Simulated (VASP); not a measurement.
# HBr (I4/mmm) in VASP: a series of runs

Runs on HBr. Level: PBEsol. Tasks: single point.

Everything below comes from runs of VASP 6.6.1. Logs are shortened: lines on timing, memory, paths and dates and some standing lists are left out, and cuts for length are marked.

## 1. The cell of the first run

Symmetry: I4/mmm, No. 139, tetragonal system. Conventional cell: a = 5.201 Å, b = 5.201 Å, c = 3.345 Å, α = 90.00°, β = 90.00°, γ = 90.00°. H (site symmetry 4/mmm) has 2 Br at 1.67 Å within 2.2 Å. Within 2.2 Å of Br (site symmetry 4/mmm) lie 2 H at 1.67 Å.

## 2. Single point, PBEsol (biaxial strain in the a-b plane: -4.5 %, then relaxed in part)

INCAR

```
SYSTEM = HBr
PREC = Accurate ; ENCUT = 520
EDIFF = 1E-6 ; ISMEAR = 0
SIGMA = 0.02 ; LREAL = .FALSE.
LASPH = .TRUE. ; NELM = 100
ALGO = Normal ; ISIF = 2
LWAVE = .FALSE. ; LCHARG = .FALSE.
GGA = PS ; NBANDS = 16
```

KPOINTS

```
Automatic mesh
0
G
  6 6 8
  0 0 0
```

POSCAR

```
HBr
1.0
    5.2008467546      0.0000000000      0.0000000000
    0.0000000000      5.2008467546      0.0000000000
    0.0000000000      0.0000000000      3.3448957916
H Br
2 2
Direct
    0.0000000000      0.0000000000      0.0000000000
    0.5000000000      0.5000000000      0.5000000000
    0.0000000000      0.0000000000      0.5000000000
    0.5000000000      0.5000000000      0.0000000000
```

Potentials or basis: VASP PAW PBE potentials, release 64 (H, Br).

On the command line:

```bash
$ cat potpaw_PBE.64/H/POTCAR potpaw_PBE.64/Br/POTCAR > POTCAR
$ mpirun -np 1 vasp_std > vasp.out
```

OUTCAR:

```text
SYSTEM = HBr
   PREC = Accurate
   ENCUT = 520
   EDIFF = 1E-6
   ISMEAR = 0
   LREAL = .FALSE.
   LASPH = .TRUE.
   NELM = 100
   ISIF = 2
   GGA = PS

 ion  position               nearest neighbor table
   1  0.000  0.000  0.000-   3 1.67   3 1.67
   2  0.500  0.500  0.500-   4 1.67   4 1.67
   3  0.000  0.000  0.500-   1 1.67   1 1.67
   4  0.500  0.500  0.000-   2 1.67   2 1.67

  LATTYP: Found a simple tetragonal cell.
 ALAT       =     5.2008467546
 C/A-ratio  =     0.6431444627

  Lattice vectors:

 A1 = (   5.2008467546,   0.0000000000,   0.0000000000)
 A2 = (   0.0000000000,   5.2008467546,   0.0000000000)
 A3 = (   0.0000000000,   0.0000000000,   3.3448957916)

Analysis of symmetry for initial positions (statically):
=====================================================================
 Subroutine PRICEL returns following result:

  LATTYP: Found a body centered tetragonal cell.
 ALAT       =     5.2008467546
 C/A-ratio  =     0.6431444627

  Lattice vectors:

 A1 = (   2.6004233773,  -2.6004233773,  -1.6724478958)
 A2 = (  -2.6004233773,   2.6004233773,  -1.6724478958)
 A3 = (   2.6004233773,   2.6004233773,   1.6724478958)

   2 primitive cells build up your supercell.

 Routine SETGRP: Setting up the symmetry group for a
 simple tetragonal supercell.

 Subroutine GETGRP returns: Found 16 space group operations
 (whereof 16 operations were pure point group operations)
 out of a pool of 16 trial point group operations.

The static configuration has the point symmetry D_4h.

Analysis of symmetry for dynamics (positions and initial velocities):
=====================================================================
 Subroutine PRICEL returns following result:

  LATTYP: Found a body centered tetragonal cell.
 ALAT       =     5.2008467546
 C/A-ratio  =     0.6431444627

  Lattice vectors:

 A1 = (   2.6004233773,  -2.6004233773,  -1.6724478958)
 A2 = (  -2.6004233773,   2.6004233773,  -1.6724478958)
 A3 = (   2.6004233773,   2.6004233773,   1.6724478958)

   2 primitive cells build up your supercell.

 Routine SETGRP: Setting up the symmetry group for a
 simple tetragonal supercell.

 Subroutine GETGRP returns: Found 16 space group operations
 (whereof 16 operations were pure point group operations)
 out of a pool of 16 trial point group operations.

The dynamic configuration has the point symmetry D_4h.

 Subroutine INISYM returns: Found 16 space group operations
 (whereof 16 operations are pure point group operations),
 and found     2 'primitive' translations

----------------------------------------------------------------------------------------

                                     Primitive cell

  volume of cell :      45.2377

  direct lattice vectors                    reciprocal lattice vectors
     2.600423377 -2.600423377 -1.672447896     0.192276383  0.000000000 -0.298962976
    -2.600423377  2.600423377 -1.672447896     0.000000000  0.192276383 -0.298962976
     2.600423377  2.600423377  1.672447896     0.192276383  0.192276383  0.000000000

  length of vectors
     4.039985823  4.039985823  4.039985823     0.355456141  0.355456141  0.271919868

  position of ions in fractional coordinates (direct lattice)
     0.000000000  0.000000000  0.000000000
     0.500000000  0.500000000  0.000000000

  ion indices of the primitive-cell ions
   primitive index   ion index
                 1           1
                 2           3

----------------------------------------------------------------------------------------

 KPOINTS: Automatic mesh

Automatic generation of k-mesh.
 Grid dimensions read from file:
 generate k-points for:    6    6    8

 Generating k-lattice:

  Cartesian coordinates                     Fractional coordinates (reciprocal lattice)
     0.032046064  0.000000000  0.000000000     0.166666667  0.000000000  0.000000000
     0.000000000  0.032046064  0.000000000     0.000000000  0.166666667  0.000000000
     0.000000000  0.000000000  0.037370372     0.000000000  0.000000000  0.125000000

  Length of vectors
     0.032046064  0.032046064  0.037370372

  Shift w.r.t. Gamma in fractional coordinates (k-lattice)
     0.000000000  0.000000000  0.000000000

 Subroutine IBZKPT returns following result:
 ===========================================

 Found     50 irreducible k-points:

 Following reciprocal coordinates:
            Coordinates               Weight
  0.000000  0.000000  0.000000      1.000000
  0.166667  0.000000  0.000000      4.000000
  0.333333  0.000000  0.000000      4.000000
  0.500000  0.000000  0.000000      2.000000
  0.166667  0.166667  0.000000      4.000000
  0.333333  0.166667  0.000000      8.000000
[... 16 lines left out ...]
  0.333333  0.000000  0.250000      8.000000
  0.500000  0.000000  0.250000      4.000000
 [... further k-points ...]
   k-points           NKPTS =     50   k-points in BZ     NKDIM =     50   number of bands    NBANDS=     16
   number of dos      NEDOS =    301   number of ions     NIONS =      4
   total plane-waves  NPLWV =  44800
   dimension x,y,z NGX =    40 NGY =   40 NGZ =   28
   dimension x,y,z NGXF=    80 NGYF=   80 NGZF=   56
   ions per type =               2   2
   NGX,Y,Z   is equivalent  to a cutoff of  12.79, 12.79, 13.92 a.u.
   NGXF,Y,Z  is equivalent  to a cutoff of  25.57, 25.57, 27.83 a.u.
 SYSTEM =  HBr
   PREC   = accura    normal or accurate (medium, high low for compatibility)
   ISTART =      0    job   : 0-new  1-cont  2-samecut
   ICHARG =      2    charge: 1-file 2-atom 10-const
   ISPIN  =      1    spin polarized calculation?
   LNONCOLLINEAR =      F non collinear calculations
   LSORBIT =      F    spin-orbit coupling
   LASPH  =      T    aspherical Exc in radial PAW
   ENCUT  =  520.0 eV  38.22 Ry    6.18 a.u.   9.67  9.67  6.22*2*pi/ulx,y,z
   NELM   =    100;   NELMIN=  2; NELMDL= -5     # of ELM steps
   EDIFF  = 0.1E-05   stopping-criterion for ELM
   LREAL  =      F    real-space projection
   EDIFFG = 0.1E-04   stopping-criterion for IOM
   NSW    =      0    number of steps for IOM
   IBRION =     -1    ionic relax: 0-MD 1-quasi-New 2-CG
   NFREE  =      0    steps in history (QN), initial steepest desc. (CG)
   ISIF   =      2    stress and relaxation
   ISYM   =      2    0-nonsym 1-usesym 2-fastsym
   POTIM  = 0.5000    time-step for ionic-motion
   TEBEG  =    0.0;   TEEND  =   0.0 temperature during run
   PSTRESS=    0.0 pullay stress
   NELECT =      16.0000    total number of electrons
   NUPDOWN=      -1.0000    fix difference up-down
   EMIN   =  10.00;   EMAX   =-10.00  energy-range for DOS
   EFERMI =   0.00;   METHOD = LEGACY
   ISMEAR =     0;   SIGMA  =   0.02  broadening in eV -4-tet -1-fermi 0-gaus
   EFERMI_NEDOS =   21; number of points for ismear=-14 and -15
   IALGO  =     38    algorithm
   IMIX   =      4    mixing-type and parameters
     AMIX     =   0.40;   BMIX     =  1.00
     AMIX_MAG =   1.60;   BMIX_MAG =  1.00
  volume/ion in A,a.u.               =      22.62       152.64
  Fermi-wavevector in a.u.,A,eV,Ry     =   0.918906  1.736481 11.488608  0.844389
  Thomas-Fermi vector in A             =   2.044041
   LORBIT       =      0    0 simple, 1 ext, 2 COOP (PROOUT), +10 PAW based schemes
   GGA     = PS    functional components
   LHFCALC =     F    Hartree Fock is set to
   AEXX    =    0.0000 exact exchange contribution
   IVDW    =     0    specifies the selected vdW correction
   LEPSILON=     F    determine dielectric tensor
   LRPA    =     F    only Hartree local field effects (RPA)
 non-spin polarized calculation
 Gauss-broadening in eV      SIGMA  =   0.02
  energy-cutoff  :      520.00
  volume of cell :       90.48
 maximum number of plane-waves:      2480
 NGX is ok and might be reduce to    40

 number of electron      16.0000002 magnetization

 Free energy of the ion-electron system (eV)
  ---------------------------------------------------
  ext. energy  EPLUGINS =         0.00000000
  ---------------------------------------------------
  free energy    TOTEN  =       -10.09049815 eV

  energy without entropy =      -10.09049815  energy(sigma->0) =      -10.09049815

 E-fermi :  -1.9361     XC(G=0):  -7.3255

 val. band max:       -2.1046007788   @ k =   0.5000   0.5000   0.2500
 cond. band min:      -0.8978518949   @ k =   0.0000   0.0000   0.0000
 fundamental gap:      1.2067488839
 Fermi energy:        -1.9361448269

 k-point     1 :       0.0000    0.0000    0.0000
  band No.  band energies     occupation
      1     -16.5659      2.00000
      2     -16.2223      2.00000
      3      -3.7958      2.00000
      4      -3.7958      2.00000
      5      -2.8267      2.00000
      6      -2.5241      2.00000
[... 8 lines left out ...]
     15      11.6148      0.00000
     16      12.6669      0.00000

 k-point     2 :       0.1667    0.0000    0.0000
  band No.  band energies     occupation
      1     -16.5428      2.00000
      2     -16.2452      2.00000
      3      -3.7589      2.00000
      4      -3.7169      2.00000
      5      -2.8062      2.00000
      6      -2.5585      2.00000
[... 8 lines left out ...]
     15      11.1588      0.00000
     16      12.2786      0.00000

 k-point     3 :       0.3333    0.0000    0.0000
  band No.  band energies     occupation
      1     -16.4796      2.00000
      2     -16.3077      2.00000
      3      -3.6246      2.00000
      4      -3.4919      2.00000
      5      -2.9626      2.00000
      6      -2.7903      2.00000
[... 8 lines left out ...]
     15      10.2062      0.00000
     16      10.7011      0.00000
[... 362 lines left out ...]
 k-point    23 :       0.3333    0.0000    0.2500
  band No.  band energies     occupation
      1     -15.9365      2.00000
      2     -15.7887      2.00000
      3      -7.0910      2.00000
      4      -6.9451      2.00000
      5      -3.1765      2.00000
      6      -3.0710      2.00000
[... 8 lines left out ...]
     15       8.5436      0.00000
     16       8.9439      0.00000

 k-point    24 :       0.5000    0.0000    0.2500
  band No.  band energies     occupation
      1     -15.8621      2.00000
      2     -15.8621      2.00000
      3      -7.0201      2.00000
      4      -7.0201      2.00000
      5      -2.9544      2.00000
      6      -2.9544      2.00000
[... 8 lines left out ...]
     15       9.4927      0.00000
     16       9.4927      0.00000

 [... further k-points ...]

------------------------ aborting loop because EDIFF is reached ----------------------------------------

  FORCE on cell =-STRESS in cart. coord.  units (eV):
  Direction    XX          YY          ZZ          XY          YZ          ZX
  --------------------------------------------------------------------------------------
  -------------------------------------------------------------------------------------
  Total        0.1296389      0.1296389      0.0140863      0.0000000      0.0000000     -0.0000000
  in kB        2.2957004      2.2957004      0.2494465      0.0000000      0.0000000     -0.0000000
  external PRESSURE =       1.6136158 kB  Pullay stress =       0.0000000 kB

 VOLUME and BASIS-vectors are now :
 -----------------------------------------------------------------------------
  energy-cutoff  :      520.00
  volume of cell :       90.48
      direct lattice vectors                 reciprocal lattice vectors
     5.200846755  0.000000000  0.000000000     0.192276383  0.000000000  0.000000000
     0.000000000  5.200846755  0.000000000     0.000000000  0.192276383  0.000000000
     0.000000000  0.000000000  3.344895792     0.000000000  0.000000000  0.298962976

 POSITION                                       TOTAL-FORCE (eV/Angst)
 -----------------------------------------------------------------------------------
      0.00000      0.00000      0.00000         0.000000     -0.000000     -0.000000
      2.60042      2.60042      1.67245         0.000000     -0.000000     -0.000000
      0.00000      0.00000      1.67245         0.000000     -0.000000     -0.000000
      2.60042      2.60042      0.00000        -0.000000      0.000000      0.000000
 -----------------------------------------------------------------------------------
    total drift:                                0.000000     -0.000000     -0.000000

  FREE ENERGIE OF THE ION-ELECTRON SYSTEM (eV)
  ---------------------------------------------------
  free  energy   TOTEN  =       -10.0904981550 eV

  energy  without entropy=      -10.0904981550  energy(sigma->0) =      -10.09049815
```

Wall time 25 s (1 thread of Intel Xeon 6975P-C (Granite Rapids), shared host); peak memory 0.23 GiB.

What came out:

* Free energy: -10.0905 eV
* Pressure: 0.2 GPa
* Band gap on the k mesh: 1.21 eV

Stress tensor (GPa, compression positive):
```
0.23 0.00 0.00
0.00 0.23 0.00
0.00 0.00 0.02
```

Levels at points of the mesh, in eV from the valence-band top:
| k point | band 5 | band 6 | band 7 | band 8 | band 9 | band 10 | band 11 | band 12 |
| --- | --- | --- | --- | --- | --- | --- | --- | --- |
| (0.00, 0.00, 0.00) | -0.72 | -0.42 | -0.27 | -0.27 | 1.21 | 1.61 | 5.95 | 7.08 |
| (0.50, 0.00, 0.00) | -1.05 | -1.05 | -0.57 | -0.57 | 1.41 | 1.41 | 8.33 | 8.33 |
| (0.50, 0.50, 0.00) | -0.56 | -0.56 | -0.08 | -0.08 | 1.42 | 1.42 | 8.80 | 8.80 |
| (0.00, 0.00, 0.50) | -0.31 | -0.31 | -0.31 | -0.31 | 8.98 | 8.98 | 8.98 | 8.98 |
| (0.50, 0.00, 0.50) | -0.38 | -0.38 | -0.27 | -0.27 | 7.19 | 7.19 | 8.24 | 8.24 |
| (0.50, 0.50, 0.50) | -0.47 | -0.47 | -0.47 | -0.47 | 8.41 | 8.41 | 8.41 | 8.41 |

Caveat: the cell differs from its parent crystal (biaxial strain in the a-b plane: -4.5 %, then relaxed in part); the PAW data sets were made with another functional, which shifts forces and pressure a little.

## 3. Single point, PBEsol

INCAR

```
ALGO = Normal
EDIFF = 1E-6
ENCUT = 520
GGA = PS
ISIF = 2
ISMEAR = 0
LASPH = T
LCHARG = T
LELF = T
LREAL = F
LVHAR = T
LWAVE = F
NBANDS = 16
NELM = 60
PREC = Accurate
SIGMA = 0.02
```

KPOINTS

```
k-points
0
Gamma
  6 6 8
```

POSCAR is that of step 2.

Potentials or basis: VASP PAW PBE potentials, release 64 (H, Br).

On the command line:

```bash
$ cat potpaw_PBE.64/H/POTCAR potpaw_PBE.64/Br/POTCAR > POTCAR
$ mpirun -np 1 vasp_std > vasp.out
```

Wall time 24 s (1 thread of Intel Xeon 6975P-C (Granite Rapids), shared host); peak memory 0.23 GiB.

Results (log left out):

| Item | Value |
| --- | --- |
| Free energy | -10.0905 eV |
| Pressure | 0.2 GPa |
| Band gap on the k mesh | 1.21 eV |

Stress tensor (GPa, compression positive):
```
0.23 0.00 0.00
0.00 0.23 0.00
0.00 0.00 0.02
```

Levels at points of the mesh, in eV from the valence-band top:
| k point | band 6 | band 7 | band 8 | band 9 | band 10 | band 11 |
| --- | --- | --- | --- | --- | --- | --- |
| (0.00, 0.00, 0.00) | -0.42 | -0.27 | -0.27 | 1.21 | 1.61 | 5.95 |
| (0.50, 0.00, 0.00) | -1.05 | -0.57 | -0.57 | 1.41 | 1.41 | 8.33 |
| (0.50, 0.50, 0.00) | -0.56 | -0.08 | -0.08 | 1.42 | 1.42 | 8.80 |
| (0.00, 0.00, 0.50) | -0.31 | -0.31 | -0.31 | 8.98 | 8.98 | 8.98 |
| (0.50, 0.00, 0.50) | -0.38 | -0.27 | -0.27 | 7.19 | 7.19 | 8.24 |
| (0.50, 0.50, 0.50) | -0.47 | -0.47 | -0.47 | 8.41 | 8.41 | 8.41 |

Caveat: the PAW data sets were made with another functional, which shifts forces and pressure a little. A k mesh can miss the band edges.

(Part 1 of 2 ends here.)
